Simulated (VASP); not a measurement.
# IrSe in VASP: further runs

Runs on IrSe. Level: PBE. Tasks: single point.

Everything below comes from runs of VASP 6.6.1. Logs are shortened: lines on timing, memory, paths and dates and some standing lists are left out, and cuts for length are marked.

## 1. The cell of the first run

The typed cell holds 2 atoms: a = 3.963 Å, b = 3.899 Å, c = 3.897 Å, α = 60.94°, β = 60.11°, γ = 60.28°.

## 2. Single point, PBE (atoms moved at random and the cell strained at random)

The input, INCAR:

```
PREC = Accurate
ENCUT = 520
EDIFF = 1E-6
ISMEAR = 0
SIGMA = 0.05
LREAL = False
LASPH = True
NELM = 100
ALGO = Normal
ISIF = 2
LWAVE = False
LCHARG = True
GGA = PE
LELF = True
LVHAR = True
NBANDS = 14
```

The input, KPOINTS:

```
regular mesh
0
Gamma
  10 10 10
```

The input, POSCAR:

```
IrSe
1.0
   -0.0312363066      2.8051440268      2.7987818801
    2.7315571962     -0.0145642962      2.7821098697
    2.7271041885      2.7840190088     -0.0101112886
Ir Se
1 1
Direct
    0.0005034179      0.0073847345     -0.0053840150
    0.2494965821      0.2426152655      0.2553840150
```

Potentials or basis: VASP PAW PBE potentials, release 64 (Ir, Se).

Launch:

```
$ cat potpaw_PBE.64/Ir/POTCAR potpaw_PBE.64/Se/POTCAR > POTCAR
$ mpirun -np 1 vasp_std > vasp.out
```

OUTCAR:

```text
PREC = Accurate
   ENCUT = 520
   EDIFF = 1E-6
   ISMEAR = 0
   LREAL = False
   LASPH = True
   NELM = 100
   ISIF = 2
   GGA = PE

 ion  position               nearest neighbor table
   1  0.001  0.007  0.995-   2 2.37   2 2.38   2 2.43   2 2.46
   2  0.249  0.243  0.255-   1 2.37   1 2.38   1 2.43   1 2.46

  LATTYP: Found a triclinic cell.
 ALAT       =     3.8971735058
 B/A-ratio  =     1.0144020558
 C/A-ratio  =     1.0168137680
 COS(alpha) =     0.0022820719
 COS(beta)  =     0.4983440255
 COS(gamma) =     0.5067534684

  Lattice vectors:

 A1 = (   2.7271041885,   2.7840190088,  -0.0101112886)
 A2 = (  -0.0044530077,   2.7985833050,  -2.7922211583)
 A3 = (  -0.0312363066,   2.8051440268,   2.7987818801)

Analysis of symmetry for initial positions (statically):
=====================================================================
 Subroutine PRICEL returns:
 Original cell was already a primitive cell.

 Routine SETGRP: Setting up the symmetry group for a
 triclinic supercell.

 Subroutine GETGRP returns: Found  1 space group operations
 (whereof  1 operations were pure point group operations)
 out of a pool of  2 trial point group operations.

The static configuration has the point symmetry C_1 .

Analysis of symmetry for dynamics (positions and initial velocities):
=====================================================================
 Subroutine PRICEL returns:
 Original cell was already a primitive cell.

 Routine SETGRP: Setting up the symmetry group for a
 triclinic supercell.

 Subroutine GETGRP returns: Found  1 space group operations
 (whereof  1 operations were pure point group operations)
 out of a pool of  2 trial point group operations.

The dynamic configuration has the point symmetry C_1 .

 Subroutine INISYM returns: Found  1 space group operations
 (whereof  1 operations are pure point group operations),
 and found     1 'primitive' translations

----------------------------------------------------------------------------------------

                                     Primitive cell

  volume of cell :      42.9974

  direct lattice vectors                    reciprocal lattice vectors
    -0.031236307  2.805144027  2.798781880    -0.180134098  0.177097253  0.177788050
     2.731557196 -0.014564296  2.782109870     0.181876670 -0.177504974  0.179938342
     2.727104188  2.784019009 -0.010111289     0.182452416  0.179823292 -0.178195770

  length of vectors
     3.962699677  3.898942441  3.897173506     0.308901799  0.311391949  0.312056138

  position of ions in fractional coordinates (direct lattice)
     0.000503418  0.007384735  0.994615985
     0.249496582  0.242615265  0.255384015

  ion indices of the primitive-cell ions
   primitive index   ion index
                 1           1
                 2           2

----------------------------------------------------------------------------------------

 KPOINTS: regular mesh

Automatic generation of k-mesh.
 Grid dimensions read from file:
 generate k-points for:   10   10   10

 Generating k-lattice:

  Cartesian coordinates                     Fractional coordinates (reciprocal lattice)
    -0.018013410  0.017709725  0.017778805     0.100000000 -0.000000000 -0.000000000
     0.018187667 -0.017750497  0.017993834     0.000000000  0.100000000  0.000000000
     0.018245242  0.017982329 -0.017819577     0.000000000  0.000000000  0.100000000

  Length of vectors
     0.030890180  0.031139195  0.031205614

  Shift w.r.t. Gamma in fractional coordinates (k-lattice)
     0.000000000  0.000000000  0.000000000

 Subroutine IBZKPT returns following result:
 ===========================================

 Found    504 irreducible k-points:

 Following reciprocal coordinates:
            Coordinates               Weight
  0.000000  0.000000  0.000000      1.000000
  0.100000  0.000000 -0.000000      2.000000
  0.200000  0.000000 -0.000000      2.000000
  0.300000  0.000000 -0.000000      2.000000
  0.400000  0.000000 -0.000000      2.000000
  0.500000  0.000000 -0.000000      1.000000
[... 16 lines left out ...]
 -0.400000  0.200000  0.000000      2.000000
 -0.300000  0.200000 -0.000000      2.000000
 [... further k-points ...]
   k-points           NKPTS =    504   k-points in BZ     NKDIM =    504   number of bands    NBANDS=     14
   number of dos      NEDOS =    301   number of ions     NIONS =      2
   total plane-waves  NPLWV =  27000
   dimension x,y,z NGX =    30 NGY =   30 NGZ =   30
   dimension x,y,z NGXF=    60 NGYF=   60 NGZF=   60
   ions per type =               1   1
   NGX,Y,Z   is equivalent  to a cutoff of  12.59, 12.79, 12.80 a.u.
   NGXF,Y,Z  is equivalent  to a cutoff of  25.17, 25.58, 25.59 a.u.
 SYSTEM =  unknown system
   PREC   = accura    normal or accurate (medium, high low for compatibility)
   ISTART =      0    job   : 0-new  1-cont  2-samecut
   ICHARG =      2    charge: 1-file 2-atom 10-const
   ISPIN  =      1    spin polarized calculation?
   LNONCOLLINEAR =      F non collinear calculations
   LSORBIT =      F    spin-orbit coupling
   LASPH  =      T    aspherical Exc in radial PAW
   ENCUT  =  520.0 eV  38.22 Ry    6.18 a.u.   7.37  7.25  7.25*2*pi/ulx,y,z
   NELM   =    100;   NELMIN=  2; NELMDL= -5     # of ELM steps
   EDIFF  = 0.1E-05   stopping-criterion for ELM
   LREAL  =      F    real-space projection
   EDIFFG = 0.1E-04   stopping-criterion for IOM
   NSW    =      0    number of steps for IOM
   IBRION =     -1    ionic relax: 0-MD 1-quasi-New 2-CG
   NFREE  =      0    steps in history (QN), initial steepest desc. (CG)
   ISIF   =      2    stress and relaxation
   ISYM   =      2    0-nonsym 1-usesym 2-fastsym
   POTIM  = 0.5000    time-step for ionic-motion
   TEBEG  =    0.0;   TEEND  =   0.0 temperature during run
   PSTRESS=    0.0 pullay stress
   NELECT =      15.0000    total number of electrons
   NUPDOWN=      -1.0000    fix difference up-down
   EMIN   =  10.00;   EMAX   =-10.00  energy-range for DOS
   EFERMI =   0.00;   METHOD = LEGACY
   ISMEAR =     0;   SIGMA  =   0.05  broadening in eV -4-tet -1-fermi 0-gaus
   EFERMI_NEDOS =   21; number of points for ismear=-14 and -15
   IALGO  =     38    algorithm
   IMIX   =      4    mixing-type and parameters
     AMIX     =   0.40;   BMIX     =  1.00
     AMIX_MAG =   1.60;   BMIX_MAG =  1.00
  volume/ion in A,a.u.               =      21.50       145.08
  Fermi-wavevector in a.u.,A,eV,Ry     =   1.152456  2.177827 18.070655  1.328156
  Thomas-Fermi vector in A             =   2.289107
   LORBIT       =      0    0 simple, 1 ext, 2 COOP (PROOUT), +10 PAW based schemes
   GGA     = PE    functional components
   LHFCALC =     F    Hartree Fock is set to
   AEXX    =    0.0000 exact exchange contribution
   IVDW    =     0    specifies the selected vdW correction
   LEPSILON=     F    determine dielectric tensor
   LRPA    =     F    only Hartree local field effects (RPA)
 non-spin polarized calculation
 Gauss-broadening in eV      SIGMA  =   0.05
  energy-cutoff  :      520.00
  volume of cell :       43.00
 maximum number of plane-waves:      1184
 NGX is ok and might be reduce to    30
   NGX = 15   NGY = 15   NGZ = 15

 number of electron      15.0000000 magnetization

 Free energy of the ion-electron system (eV)
  ---------------------------------------------------
  ext. energy  EPLUGINS =         0.00000000
  ---------------------------------------------------
  free energy    TOTEN  =       -11.75529051 eV

  energy without entropy =      -11.75306865  energy(sigma->0) =      -11.75417958

 E-fermi :   5.3899     XC(G=0): -10.4913

 val. band max:        5.3870195243   @ k =   0.3000   0.5000   0.0000
 cond. band min:       5.3916933524   @ k =  -0.4000  -0.1000   0.4000
 fundamental gap:      0.0046738281
 Fermi energy:         5.3898630367

 k-point     1 :       0.0000    0.0000    0.0000
  band No.  band energies     occupation
      1     -10.1423      2.00000
      2      -0.6071      2.00000
      3      -0.5385      2.00000
      4      -0.3804      2.00000
      5       2.8831      2.00000
      6       2.9852      2.00000
      7       6.1383      0.00000
      8       8.2740      0.00000
      9       8.4790      0.00000
     10       8.6327      0.00000
     11      12.0127      0.00000
     12      12.1700      0.00000
     13      12.3300      0.00000
     14      16.7673      0.00000

 k-point     2 :       0.1000    0.0000   -0.0000
  band No.  band energies     occupation
      1     -10.0743      2.00000
      2      -0.6419      2.00000
      3      -0.5530      2.00000
      4      -0.3676      2.00000
      5       2.8676      2.00000
      6       2.9637      2.00000
      7       6.2900      0.00000
      8       7.9525      0.00000
      9       8.3028      0.00000
     10       8.4319      0.00000
     11      11.7536      0.00000
     12      12.3422      0.00000
     13      12.5154      0.00000
     14      17.3016      0.00000

 k-point     3 :       0.2000    0.0000   -0.0000
  band No.  band energies     occupation
      1      -9.8907      2.00000
      2      -0.8859      2.00000
      3      -0.4340      2.00000
      4      -0.2949      2.00000
      5       2.8589      2.00000
      6       2.9394      2.00000
      7       5.9494      0.00000
      8       7.6149      0.00000
      9       7.9189      0.00000
     10       8.0385      0.00000
     11      11.5794      0.00000
     12      12.7334      0.00000
     13      12.9938      0.00000
     14      17.0901      0.00000
[... 324 lines left out ...]
 k-point    23 :      -0.4000    0.2000    0.0000
  band No.  band energies     occupation
      1      -9.2598      2.00000
      2      -1.0660      2.00000
      3      -0.3556      2.00000
      4       0.0425      2.00000
      5       2.8246      2.00000
      6       2.9778      2.00000
      7       3.6866      2.00000
      8       5.3805      1.20820
      9       6.2514      0.00000
     10       9.9424      0.00000
     11      12.0805      0.00000
     12      14.1973      0.00000
     13      14.2989      0.00000
     14      16.9720      0.00000

 k-point    24 :      -0.3000    0.2000   -0.0000
  band No.  band energies     occupation
      1      -9.3777      2.00000
      2      -1.0292      2.00000
      3      -0.4329      2.00000
      4      -0.0729      2.00000
      5       2.7871      2.00000
      6       3.1636      2.00000
      7       4.1279      2.00000
      8       5.3168      1.96126
      9       6.8985      0.00000
     10       9.8788      0.00000
     11      11.7975      0.00000
     12      13.3800      0.00000
     13      13.9346      0.00000
     14      17.4376      0.00000

 [... further k-points ...]

------------------------ aborting loop because EDIFF is reached ----------------------------------------

  FORCE on cell =-STRESS in cart. coord.  units (eV):
  Direction    XX          YY          ZZ          XY          YZ          ZX
  --------------------------------------------------------------------------------------
  -------------------------------------------------------------------------------------
  Total        0.2076778      0.2545529      0.2449523      0.7398920      0.0978705     -0.1828212
  in kB        7.7385295      9.4851981      9.1274580     27.5699914      3.6468675     -6.8123156
  external PRESSURE =       8.7837285 kB  Pullay stress =       0.0000000 kB

 VOLUME and BASIS-vectors are now :
 -----------------------------------------------------------------------------
  energy-cutoff  :      520.00
  volume of cell :       43.00
      direct lattice vectors                 reciprocal lattice vectors
    -0.031236307  2.805144027  2.798781880    -0.180134098  0.177097253  0.177788050
     2.731557196 -0.014564296  2.782109870     0.181876670 -0.177504974  0.179938342
     2.727104188  2.784019009 -0.010111289     0.182452416  0.179823292 -0.178195770

 POSITION                                       TOTAL-FORCE (eV/Angst)
 -----------------------------------------------------------------------------------
      2.73258      2.77033      0.01190        -0.056544      0.190517     -0.690325
      1.35138      1.40733      1.37069         0.056544     -0.190517      0.690325
 -----------------------------------------------------------------------------------
    total drift:                                0.000141     -0.000098     -0.000217

  FREE ENERGIE OF THE ION-ELECTRON SYSTEM (eV)
  ---------------------------------------------------
  free  energy   TOTEN  =       -11.7552905075 eV

  energy  without entropy=      -11.7530686454  energy(sigma->0) =      -11.75417958
```

Wall time 2.4 min (1 thread of Intel Xeon 6975P-C (Granite Rapids), shared host); peak memory 0.46 GiB.

What came out:

```yaml
Free_energy: -11.7553 eV
Pressure: 0.9 GPa
Largest_force: 0.718 eV/Å
```

Forces on the atoms (eV/Å):
```
Ir  -0.057  0.191 -0.690
Se   0.057 -0.191  0.690
```

Stress tensor (GPa, compression positive):
```
 0.77  2.76 -0.68
 2.76  0.95  0.36
-0.68  0.36  0.91
```

Levels at points of the mesh, in eV from the Fermi level:
| k point | band 6 | band 7 | band 8 | band 9 | band 10 | band 11 |
| --- | --- | --- | --- | --- | --- | --- |
| (0.00, 0.00, 0.00) | -2.40 | 0.75 | 2.88 | 3.09 | 3.24 | 6.62 |
| (0.50, 0.00, 0.00) | -2.19 | -1.97 | 1.00 | 1.18 | 3.04 | 8.07 |
| (0.00, 0.50, 0.00) | -2.16 | -1.87 | 1.19 | 1.22 | 2.89 | 8.04 |
| (0.50, 0.50, 0.00) | -2.13 | -1.87 | -1.15 | -0.82 | 5.03 | 5.83 |
| (0.00, 0.00, 0.50) | -2.20 | -2.14 | 0.77 | 0.95 | 3.05 | 8.13 |
| (0.50, 0.00, 0.50) | -2.13 | -1.87 | -1.02 | -0.96 | 5.04 | 5.85 |
| (0.00, 0.50, 0.50) | -2.03 | -1.91 | -0.99 | -0.97 | 4.93 | 5.68 |
| (0.50, 0.50, 0.50) | -2.21 | -2.04 | 0.82 | 1.00 | 2.97 | 8.00 |

Caveat: the cell differs from its parent crystal (atoms moved at random and the cell strained at random); spin-orbit coupling is left out, which moves the levels of the heavy elements.

## 3. Single point, PBE, non-collinear spin, zero start, spin-orbit coupling

The input, INCAR:

```
SYSTEM = IrSe
ALGO     = Normal         ! electronic algorithm
EDIFF    = 1E-7           ! SCF threshold, eV
ENCUT    = 520            ! plane-wave cutoff, eV
GGA      = PE             ! functional
GGA_COMPAT= .False.      
ISIF     = 2              ! what is computed and relaxed
ISMEAR   = 0              ! smearing method
LASPH    = .True.         ! aspherical terms in the spheres
LCHARG   = .True.         ! write CHGCAR
LMAXMIX  = 4              ! l up to which the mixer works
LORBIT   = 11             ! projections on sites
LORBMOM  = .True.       
LREAL    = .False.        ! projectors in reciprocal space
LSORBIT  = .True.         ! spin-orbit coupling
LVHAR    = .True.       
LWAVE    = .False.        ! write WAVECAR
MAGMOM   = 0 0 0 0 0 0    ! initial moments
NBANDS   = 27             ! bands
NELM     = 150            ! most SCF steps
PREC     = Accurate       ! precision mode
SIGMA    = 0.05           ! smearing width, eV
```

The input, KPOINTS:

```
k-points
0
Gamma
  10 10 10
  0 0 0
```

The input, POSCAR:

```
IrSe
1.0
    0.0000000000      2.7820649878      2.7820649878
    2.7820649878      0.0000000000      2.7820649878
    2.7820649878      2.7820649878      0.0000000000
Ir Se
1 1
Direct
    0.0000000000      0.0000000000      0.0000000000
    0.2500000000      0.2500000000      0.2500000000
```

Potentials or basis: VASP PAW PBE potentials, release 64 (Ir, Se).

Launch:

```
$ cat potpaw_PBE.64/Ir/POTCAR potpaw_PBE.64/Se/POTCAR > POTCAR
$ mpirun -np 1 vasp_ncl > vasp.out
```

It took 2.4 min on 1 thread of Intel Xeon 6975P-C (Granite Rapids), shared host; peak memory 0.36 GiB.

Results (log left out):

| Quantity | Value |
| --- | --- |
| Free energy | -12.1817 eV |
| Pressure | 1.0 GPa |
| Net moment | 0.00 μB per cell |
| Valence electrons inside the program's atomic spheres | Ir 8.32; Se 3.86 |

Moments on the atoms (μB; x, y, z):
```
Ir  0.00 0.00 0.00
Se  0.00 0.00 0.00
```
